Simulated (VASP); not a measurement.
# AlN in VASP: relaxation of the atoms with PBE

Aim: the relaxation of the atoms of AlN with PBE.

Program: VASP 6.6.1. These are calculated values, not measurements. Logs are shortened: lines on timing, memory, paths and dates and some standing lists are left out, and cuts for length are marked.

## 1. The cell of the first run

The cell holds a slab with vacuum, 24 atoms: a = 6.260 Å, b = 5.018 Å, c = 22.325 Å, α = 90.00°, β = 90.00°, γ = 90.00°.

## 2. Relaxation of the atoms, PBE

INCAR

```
ALGO     = Normal         # electronic algorithm
DIPOL    = 0.5 0.5 0.500
EDIFF    = 1E-6           # SCF threshold, eV
EDIFFG   = -0.03          # ionic threshold
ENCUT    = 520            # plane-wave cutoff, eV
GGA      = PE             # functional
IBRION   = 2              # ionic algorithm
IDIPOL   = 3            
ISIF     = 2              # what is computed and relaxed
ISMEAR   = 0              # smearing method
KPAR     = 2            
LASPH    = T              # aspherical terms in the spheres
LCHARG   = F              # write CHGCAR
LDIPOL   = T            
LREAL    = Auto         
LWAVE    = F              # write WAVECAR
NCORE    = 2            
NELM     = 60             # most SCF steps
NSW      = 90             # ionic steps
PREC     = Accurate       # precision mode
SIGMA    = 0.05           # smearing width, eV
```

KPOINTS

```
k-points
0
Gamma
  3 3 1
```

POSCAR

```
AlN
1.0
    6.2604791250      0.0000000000      0.0000000000
    0.0000000000      5.0179796543      0.0000000000
    0.0000000000      0.0000000000     22.3253562891
Al N
12 12
Selective dynamics
Direct
    0.5000000000      0.9982712825      0.3583369464  F F F
    0.0000000000      0.9982712825      0.3583369464  F F F
    0.7500000000      0.4982712825      0.3988121046  F F F
    0.2500000000      0.4982712825      0.3988121046  F F F
    0.7500000000      0.9982712825      0.4797624209  F F F
    0.2500000000      0.9982712825      0.4797624209  F F F
    0.0000000000      0.4982712825      0.5202375791  T T T
    0.5000000000      0.4982712825      0.5202375791  T T T
    0.0000000000      0.9982712825      0.6011878954  T T T
    0.5000000000      0.9982712825      0.6011878954  T T T
    0.2500000000      0.4982712825      0.6416630536  T T T
    0.7500000000      0.4982712825      0.6416630536  T T T
    0.5000000000      0.6167287175      0.3583369464  F F F
    0.0000000000      0.6167287175      0.3583369464  F F F
    0.7500000000      0.1167287175      0.3988121046  F F F
    0.2500000000      0.1167287175      0.3988121046  F F F
    0.7500000000      0.6167287175      0.4797624209  F F F
    0.2500000000      0.6167287175      0.4797624209  F F F
    0.0000000000      0.1167287175      0.5202375791  T T T
    0.5000000000      0.1167287175      0.5202375791  T T T
    0.0000000000      0.6167287175      0.6011878954  T T T
    0.5000000000      0.6167287175      0.6011878954  T T T
    0.2500000000      0.1167287175      0.6416630536  T T T
    0.7500000000      0.1167287175      0.6416630536  T T T
```

Potentials or basis: VASP PAW PBE potentials, release 64 (Al, N).

Command:

```
> cat potpaw_PBE.64/Al/POTCAR potpaw_PBE.64/N/POTCAR > POTCAR
> mpirun -np 4 vasp_std > vasp.out
```

OUTCAR:

```text
EDIFF = 1E-6
   EDIFFG = -0.03
   ENCUT = 520
   GGA = PE
   IBRION = 2
   ISIF = 2
   ISMEAR = 0
   LASPH = T
   LREAL = Auto
   NELM = 60
   NSW = 90
   PREC = Accurate

 ion  position               nearest neighbor table
   1  0.500  0.998  0.358-  15 1.90  16 1.90  13 1.91   4 3.09   3 3.09   3 3.09   4 3.09   6 3.13
                             5 3.13   2 3.13   2 3.13
   2  0.000  0.998  0.358-  15 1.90  16 1.90  14 1.91   4 3.09   3 3.09   3 3.09   4 3.09   6 3.13
                             5 3.13   1 3.13   1 3.13
   3  0.750  0.498  0.399-  17 1.90  14 1.90  13 1.90  15 1.91   5 3.09   5 3.09   1 3.09   1 3.09
                             2 3.09   2 3.09   8 3.13   7 3.13   4 3.13   4 3.13
   4  0.250  0.498  0.399-  18 1.90  14 1.90  13 1.90  16 1.91   6 3.09   6 3.09   1 3.09   1 3.09
                             2 3.09   2 3.09   8 3.13   7 3.13   3 3.13   3 3.13
   5  0.750  0.998  0.480-  15 1.90  19 1.90  20 1.90  17 1.91   3 3.09   3 3.09   8 3.09   7 3.09
                             7 3.09   8 3.09  10 3.13   2 3.13   1 3.13   9 3.13   6 3.13   6 3.13
   6  0.250  0.998  0.480-  16 1.90  19 1.90  20 1.90  18 1.91   4 3.09   4 3.09   8 3.09   7 3.09
                             7 3.09   8 3.09  10 3.13   2 3.13   1 3.13   9 3.13   5 3.13   5 3.13
   7  0.000  0.498  0.520-  21 1.90  18 1.90  17 1.90  19 1.91   9 3.09   9 3.09   5 3.09   5 3.09
                             6 3.09   6 3.09  12 3.13   4 3.13   3 3.13  11 3.13   8 3.13   8 3.13
   8  0.500  0.498  0.520-  22 1.90  18 1.90  17 1.90  20 1.91  10 3.09  10 3.09   5 3.09   5 3.09
                             6 3.09   6 3.09  12 3.13   4 3.13   3 3.13  11 3.13   7 3.13   7 3.13
   9  0.000  0.998  0.601-  19 1.90  23 1.90  24 1.90  21 1.91   7 3.09   7 3.09  12 3.09  11 3.09
[... 27 lines left out ...]
 A1 = (   0.0000000000,  -5.0179796543,   0.0000000000)
 A2 = (   6.2604791250,   0.0000000000,   0.0000000000)
 A3 = (   0.0000000000,   0.0000000000,  22.3253562891)

Analysis of symmetry for initial positions (statically):
=====================================================================
 Subroutine PRICEL returns following result:

  LATTYP: Found a simple orthorhombic cell.
 ALAT       =     3.1302395625
 B/A-ratio  =     1.6030656933
 C/A-ratio  =     7.1321558121
[... 12 lines left out ...]
 Subroutine GETGRP returns: Found  4 space group operations
 (whereof  2 operations were pure point group operations)
 out of a pool of  8 trial point group operations.

The static configuration has the point symmetry C_1h.
 The point group associated with its full space group is C_2v.

Analysis of symmetry for dynamics (positions and initial velocities):
=====================================================================
 Subroutine PRICEL returns following result:

  LATTYP: Found a simple orthorhombic cell.
 ALAT       =     3.1302395625
 B/A-ratio  =     1.6030656933
 C/A-ratio  =     7.1321558121
[... 12 lines left out ...]
 Subroutine GETGRP returns: Found  4 space group operations
 (whereof  2 operations were pure point group operations)
 out of a pool of  8 trial point group operations.

The dynamic configuration has the point symmetry C_1h.
 The point group associated with its full space group is C_2v.

Analysis of constrained symmetry for selective dynamics:
=====================================================================
 Subroutine PRICEL returns following result:

  LATTYP: Found a simple orthorhombic cell.
 ALAT       =     3.1302395625
 B/A-ratio  =     1.6030656933
 C/A-ratio  =     7.1321558121
[... 12 lines left out ...]
 Subroutine GETGRP returns: Found  2 space group operations
 (whereof  2 operations were pure point group operations)
 out of a pool of  8 trial point group operations.

The constrained configuration has the point symmetry C_1h.

 Subroutine INISYM returns: Found  2 space group operations
 (whereof  2 operations are pure point group operations),
 and found     2 'primitive' translations

----------------------------------------------------------------------------------------

                                     Primitive cell

  volume of cell :     350.6751

  direct lattice vectors                    reciprocal lattice vectors
     3.130239562  0.000000000  0.000000000     0.319464367  0.000000000  0.000000000
     0.000000000  5.017979654  0.000000000     0.000000000  0.199283391  0.000000000
     0.000000000  0.000000000 22.325356289     0.000000000  0.000000000  0.044792118
[... 83 lines left out ...]
   EDIFF  = 0.1E-05   stopping-criterion for ELM
   LREAL  =      T    real-space projection
   EDIFFG = -.3E-01   stopping-criterion for IOM
   NSW    =     90    number of steps for IOM
   IBRION =      2    ionic relax: 0-MD 1-quasi-New 2-CG
   NFREE  =      1    steps in history (QN), initial steepest desc. (CG)
   ISIF   =      2    stress and relaxation
   ISYM   =      2    0-nonsym 1-usesym 2-fastsym
   POTIM  = 0.5000    time-step for ionic-motion
   TEBEG  =    0.0;   TEEND  =   0.0 temperature during run
   PSTRESS=    0.0 pullay stress
   NELECT =      96.0000    total number of electrons
   NUPDOWN=      -1.0000    fix difference up-down
   EMIN   =  10.00;   EMAX   =-10.00  energy-range for DOS
   EFERMI =   0.00;   METHOD = LEGACY
   ISMEAR =     0;   SIGMA  =   0.05  broadening in eV -4-tet -1-fermi 0-gaus
   EFERMI_NEDOS =   21; number of points for ismear=-14 and -15
   IALGO  =     38    algorithm
   IMIX   =      4    mixing-type and parameters
     AMIX     =   0.40;   BMIX     =  1.00
     AMIX_MAG =   1.60;   BMIX_MAG =  1.00
  volume/ion in A,a.u.               =      29.22       197.21
  Fermi-wavevector in a.u.,A,eV,Ry     =   0.843698  1.594358  9.684982  0.711826
  Thomas-Fermi vector in A             =   1.958607
   LORBIT       =      0    0 simple, 1 ext, 2 COOP (PROOUT), +10 PAW based schemes
   GGA     = PE    functional components
   LHFCALC =     F    Hartree Fock is set to
   AEXX    =    0.0000 exact exchange contribution
   IVDW    =     0    specifies the selected vdW correction
   LEPSILON=     F    determine dielectric tensor
   LRPA    =     F    only Hartree local field effects (RPA)
 conjugate gradient relaxation of ions
 non-spin polarized calculation
 Gauss-broadening in eV      SIGMA  =   0.05
  energy-cutoff  :      520.00
  volume of cell :      701.35
 maximum number of plane-waves:     18924
 NGX is ok and might be reduce to    48

--------------------------------------- Ionic step        1  -------------------------------------------

 number of electron      95.9999985 magnetization

 Free energy of the ion-electron system (eV)
  ---------------------------------------------------
  ext. energy  EPLUGINS =         0.00000000
  ---------------------------------------------------
  free energy    TOTEN  =      -168.22474412 eV

  energy without entropy =     -168.22474412  energy(sigma->0) =     -168.22474412

------------------------ aborting loop because EDIFF is reached ----------------------------------------

  FORCE on cell =-STRESS in cart. coord.  units (eV):
  Direction    XX          YY          ZZ          XY          YZ          ZX
  --------------------------------------------------------------------------------------
  -------------------------------------------------------------------------------------
  Total       -1.3991874    -18.5073718     -6.1951224      0.0000000      0.0000086      0.0000000
  in kB       -3.1963300    -42.2785871    -14.1522538      0.0000000      0.0000197      0.0000000
  external PRESSURE =     -19.8757236 kB  Pullay stress =       0.0000000 kB
[... 47 lines left out ...]
 number of electron      95.9999986 magnetization

------------------------ aborting loop because EDIFF is reached ----------------------------------------

 vacuum level on the upper side and lower side of the slab       (xc-potential included)        -0.208        -0.002

  FORCE on cell =-STRESS in cart. coord.  units (eV):
  Direction    XX          YY          ZZ          XY          YZ          ZX
  --------------------------------------------------------------------------------------
  -------------------------------------------------------------------------------------
  Total        1.5814605     -9.8117346     -8.0365542      0.0000000      0.8576445      0.0000000
  in kB        3.6127180    -22.4141104    -18.3588550      0.0000000      1.9592193      0.0000000
  external PRESSURE =     -12.3867491 kB  Pullay stress =       0.0000000 kB
[... 97 lines left out ...]
  FREE ENERGIE OF THE ION-ELECTRON SYSTEM (eV)
  ---------------------------------------------------
  free  energy   TOTEN  =      -169.1032732585 eV

  energy  without entropy=     -169.1032732585  energy(sigma->0) =     -169.10327326

 dipolmoment           0.000000      0.000000     -0.005004 electrons x Angstroem

[... ionic steps 4 to 15 ...]

--------------------------------------- Ionic step       16  -------------------------------------------

 number of electron      95.9999989 magnetization

------------------------ aborting loop because EDIFF is reached ----------------------------------------
[... 111 lines left out ...]
--------------------------------------- Ionic step       18  -------------------------------------------

 number of electron      95.9999988 magnetization

 dipolmoment           0.000000      0.000000      0.056755 electrons x Angstroem

 Free energy of the ion-electron system (eV)
  ---------------------------------------------------
  ext. energy  EPLUGINS =         0.00000000
  ---------------------------------------------------
  free energy    TOTEN  =      -169.30080332 eV

  energy without entropy =     -169.30080332  energy(sigma->0) =     -169.30080332

 E-fermi :  -0.6263     XC(G=0):  -4.6458

 val. band max:       -0.8984046685   @ k =   0.0000   0.3333   0.0000
 cond. band min:       0.5655349629   @ k =   0.0000   0.0000   0.0000
 fundamental gap:      1.4639396314
 Fermi energy:        -0.6262574613

 k-point     1 :       0.0000    0.0000    0.0000
  band No.  band energies     occupation
      1     -16.4088      2.00000
      2     -15.7640      2.00000
      3     -14.9906      2.00000
      4     -14.9298      2.00000
      5     -14.9234      2.00000
      6     -14.2696      2.00000
[... 241 lines left out ...]
     59       5.1058      0.00000
     60       5.2311      0.00000
 [bands above 60 left out]

------------------------ aborting loop because EDIFF is reached ----------------------------------------

 vacuum level on the upper side and lower side of the slab       (xc-potential included)         0.153        -0.166

  FORCE on cell =-STRESS in cart. coord.  units (eV):
  Direction    XX          YY          ZZ          XY          YZ          ZX
  --------------------------------------------------------------------------------------
  -------------------------------------------------------------------------------------
  Total        4.9434446     -6.4140453     -2.1133203      0.0000000      0.5391661      0.0000000
  in kB       11.2928975    -14.6523653     -4.8277086      0.0000000      1.2316812      0.0000000
  external PRESSURE =      -2.7290588 kB  Pullay stress =       0.0000000 kB
[... 39 lines left out ...]
  FREE ENERGIE OF THE ION-ELECTRON SYSTEM (eV)
  ---------------------------------------------------
  free  energy   TOTEN  =      -169.3008033152 eV

  energy  without entropy=     -169.3008033152  energy(sigma->0) =     -169.30080332

 reached required accuracy - stopping structural energy minimisation

 vacuum level on the upper side and lower side of the slab         4.413         4.086
```

Run time: 22 min. Hardware: 4 MPI ranks of Oxide Virtual Turin-like, shared host; peak memory 0.45 GiB.

What came out:

| Quantity | Value |
| --- | --- |
| Free energy | -169.3008 eV |
| Energy gained by relaxing | 44.8 meV/atom |
| Ionic steps | 18 |
| Band gap on the k mesh | 1.46 eV |

The path:
| step | energy change (eV) | largest force on free atoms (eV/Å) | pressure (GPa) |
| --- | --- | --- | --- |
| 1 | 0.0000 | 2.6967 | -1.99 |
| 2 | -0.8539 | 1.2170 | -1.24 |
| 3 | -0.8785 | 1.1893 | -1.04 |
| 4 | -0.9942 | 0.5687 | -0.89 |
| 5 | -0.9942 | 0.5678 | -0.89 |
| 6 | -1.0303 | 0.3920 | -0.74 |
| 7 | -1.0305 | 0.3945 | -0.73 |
| 8 | -1.0491 | 0.2475 | -0.66 |
| 9 | -1.0509 | 0.3120 | -0.64 |
| 10 | -1.0636 | 0.1707 | -0.55 |
| 11 | -1.0647 | 0.1923 | -0.52 |
| 12 | -1.0702 | 0.1306 | -0.47 |
| 13 | -1.0702 | 0.1374 | -0.47 |
| 14 | -1.0731 | 0.0929 | -0.39 |
| 15 | -1.0735 | 0.1185 | -0.35 |
| 16 | -1.0754 | 0.0566 | -0.31 |
| 17 | -1.0757 | 0.0517 | -0.28 |
| 18 | -1.0761 | 0.0171 | -0.27 |

Final structure:
```xyz
24
Lattice="6.2605 0.0000 0.0000 0.0000 5.0180 0.0000 0.0000 0.0000 22.3254" Properties=species:S:1:pos:R:3 pbc="T T T"
Al    3.1302    5.0093    8.0000
Al    0.0000    5.0093    8.0000
Al    4.6954    2.5003    8.9036
Al    1.5651    2.5003    8.9036
Al    4.6954    5.0093   10.7109
Al    1.5651    5.0093   10.7109
Al    0.0000    2.4898   11.5600
Al    3.1302    2.4898   11.5600
Al    0.0000    0.0277   13.4818
Al    3.1302    0.0277   13.4818
Al    1.5651    2.3780   14.0405
Al    4.6954    2.3780   14.0405
N     3.1302    3.0947    8.0000
N     0.0000    3.0947    8.0000
N     4.6954    0.5857    8.9036
N     1.5651    0.5857    8.9036
N     4.6954    3.0947   10.7109
N     1.5651    3.0947   10.7109
N     0.0000    0.5858   11.5798
N     3.1302    0.5858   11.5798
N     0.0000    3.1338   13.4199
N     3.1302    3.1338   13.4199
N     1.5651    0.6168   14.2482
N     4.6954    0.6168   14.2482
```

Levels at points of the mesh, in eV from the valence-band top:
```
           k point  band 45  band 46  band 47  band 48  band 49  band 50  band 51  band 52
(0.00, 0.00, 0.00)    -0.47    -0.25    -0.14    -0.02     1.46     2.64     2.89     3.85
```
